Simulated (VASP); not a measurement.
Crystal: Ni.

```
CELL_PARAMETERS angstrom
-1.76987 -1.76987 -3.53974
1.76987 -1.76987 0.00000
-1.76987 -1.76987 0.00000
ATOMIC_POSITIONS crystal
Ni 0.00000 0.00000 0.00000
Ni 0.50000 0.50000 0.00000
```

Base run:

```yaml
Program: VASP 6.6.1
Functional: PBE
Potentials_or_basis: VASP PAW PBE potentials, release 64 (Ni)
Cutoff: 520 eV
k_mesh: 8 × 10 × 13
Occupations: fermi-dirac, width 0.05 eV
Spin: collinear spin, antiferromagnetic start
Starting_moments: "[1.3, -1.3] μB"
```

Its results: pressure -4.4 GPa; net moment 0.00 μB per cell; site moments Ni +0.09, -0.09 μB.

Question: The run is repeated on the same cell with these changes: spin from collinear spin, antiferromagnetic start to collinear spin; moments at the start from [1.3, -1.3] to [0.06, 0.06]. What comes out?

Answer: Pressure -3.3 GPa; net moment 1.31 μB per cell; site moments Ni +0.67 μB.

Caveats: the cell stands under tension.

Run times: of two timed runs behind this (PBE single point; inputs of 2 atoms), the shorter took 5.5 min of wall time and the longer 6.9 min, on one MPI rank of Intel Xeon Platinum 8488C (Sapphire Rapids). The hosts were shared, so the times are rough.
